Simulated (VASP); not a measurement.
Set up this calculation in VASP 6.6.1, as the native input.

```yaml
Task: single point
Functional: r2SCAN
Potentials_or_basis: VASP PAW PBE potentials, release 64 (Al, N)
Cutoff: 520 eV
k_mesh: 12 × 12 × 6
Occupations: gaussian, width 0.02 eV
Spin: no spin polarisation
Dipole_correction: no
Further_INCAR_settings: ALGO = Normal; EDIFF = 1e-06; NBANDS = 16
```

The system is AlN.

```
Al N
1.0
     3.16423    0.00000    0.00000
    -1.58212    2.74031    0.00000
     0.00000    0.00000    5.08701
Al N
2 2
Direct
  0.33333 0.66667 0.99957
  0.66667 0.33333 0.49957
  0.33333 0.66667 0.38043
  0.66667 0.33333 0.88043
```

One way to write it, as run:

POSCAR

```
AlN
1.0
    3.1642317639      0.0000000000      0.0000000000
   -1.5821158819      2.7403050910      0.0000000000
    0.0000000000      0.0000000000      5.0870122461
Al N
2 2
Direct
    0.3333333333      0.6666666667     -0.0004345014
    0.6666666667      0.3333333333      0.4995654986
    0.3333333333      0.6666666667      0.3804345014
    0.6666666667      0.3333333333      0.8804345014
```

INCAR.step1

```
ALGO = Normal
EDIFF = 1E-4
ENCUT = 520
GGA = PE
ISMEAR = 0
LASPH = True
LCHARG = False
LREAL = False
LWAVE = True
NBANDS = 16
NELM = 80
PREC = Accurate
SIGMA = 0.02
```

INCAR.step2

```
ALGO = Normal
EDIFF = 1E-6
ENCUT = 520
ISIF = 2
ISMEAR = 0
ISTART = 1
LASPH = True
LCHARG = False
LMIXTAU = True
LREAL = False
LWAVE = False
METAGGA = R2SCAN
NBANDS = 16
NELM = 80
PREC = Accurate
SIGMA = 0.02
```

KPOINTS

```
k-points
0
Gamma
  12 12 6
```

Potentials or basis: VASP PAW PBE potentials, release 64 (Al, N).

The run is started by

```console
$ cat potpaw_PBE.64/Al/POTCAR potpaw_PBE.64/N/POTCAR > POTCAR
$ cp INCAR.step1 INCAR
$ mpirun -np 1 vasp_std > vasp.out
$ cp INCAR.step2 INCAR
$ mpirun -np 1 vasp_std > vasp.out
```

Results of the run:

```yaml
Pressure: -11.3 GPa
Largest_force: 0.005 eV/Å
Band_gap_on_the_k_mesh: 4.41 eV
```

Caveat: the cell stands under tension; the PAW data sets were made with another functional, which shifts forces and pressure a little.

It took 66 s on 1 thread of Intel Xeon 8481C, on a shared host, peak memory 0.19 GiB.
